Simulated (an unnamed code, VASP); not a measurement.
Two plane-wave programs on KRu

```xyz
2
Lattice="4.0499 0.0000 0.0000 -2.0250 3.5073 0.0000 0.0000 0.0000 5.7727" Properties=species:S:1:pos:R:3 pbc="T T T"
K     0.0000    2.3382    2.8863
Ru    0.0000    0.0000    0.0000
```

Alike in both runs: task relaxation of cell and atoms; functional PBE; k mesh 6 × 6 × 4; occupations gaussian, width 0.1 eV; no spin polarisation.

|  | VASP | unnamed code |
| --- | --- | --- |
| version | VASP 6.6.1 | unnamed code |
| potentials or method | VASP PAW PBE potentials, release 64 (K_sv, Ru_pv), cutoff 600 eV | scalar-relativistic, plane waves, PAW |
| valence electrons in the cell | 23 | 25 |

VASP gave:

```
gap on the k mesh at the Fermi level, each at its own relaxed structure (eV) : none
relaxed volume (Å³/atom)                                                     : 19.80
relaxed cell length with the largest relative difference (Å)                 : 2.822
```

Q: What did the unnamed code give for the same quantities?

A: gap on the k mesh at the Fermi level, each at its own relaxed structure (eV): none; relaxed volume (Å³/atom): 19.78; relaxed cell length with the largest relative difference (Å): 2.821.

A gap of «none» marks a metal or a gap that the smearing closes. VASP's potentials hold 23 valence electrons a cell and the unnamed code's 25, so a difference there can come from the potentials and not from the codes.

Noted on VASP's run: the volume moved by over 15 %.

Cost of the runs:

|  | VASP | unnamed code |
| --- | --- | --- |
| wall time | not given | 26 s |
| run on | 1 core | 1 thread |
| processor | Intel Xeon Platinum 8259CL (Skylake/Cascade Lake) | Arm Neoverse V2 |
| launch command | `mpirun -np 1 vasp_std > vasp.out` | `dft run input.yaml --threads 1 --pin off --max-ram 2048MiB --backend cpu --events-out ev --progress --plain --runs-dir out` |

Each run was timed once on a host shared with other jobs, which can slow it. The unnamed code's time covers its whole relaxation, of 11 steps. The unnamed code was a development build. These times show the scale of the cost.
